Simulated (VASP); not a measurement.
A run of VASP 6.6.1:

Contents of INCAR:

```
SYSTEM = LaN
PREC = Accurate
ENCUT = 520
EDIFF = 1E-6
ISMEAR = 0
SIGMA = 0.01
LREAL = .FALSE.
LASPH = .TRUE.
NELM = 100
ALGO = Normal
ISIF = 2
LWAVE = .FALSE.
LCHARG = .FALSE.
GGA = CA
NBANDS = 24
```

File KPOINTS:

```
regular mesh
0
G
  6 6 4
  0 0 0
```

Contents of POSCAR:

```
LaN
1.0
    4.1362225300      0.0000000000      0.0000000000
   -2.0681112700      3.5820737900      0.0000000000
    0.0000000000      0.0000000000      5.9225931000
La N
2 2
Direct
    0.3277929425      0.6637001523      0.9927714149
    0.6611765306      0.3303860452      0.4928805418
    0.3281178294      0.6637326040      0.4057865399
    0.6609743653      0.3302064625      0.9055820490
```

Potentials or basis: VASP PAW LDA potentials, release 64 (La, N).

The run is started by

```sh
$ cat potpaw_LDA.64/La/POTCAR potpaw_LDA.64/N/POTCAR > POTCAR
$ mpirun -np 1 vasp_std > vasp.out
```

Hardware: 1 thread of Intel Xeon 8259CL (shared host).

Problem. Estimate the wall time of this run.

Solution. Wall time 4.1 min on 1 thread of Intel Xeon 8259CL (shared host), peak memory 0.3 GiB. Counts: scf iterations 16, k points 76.
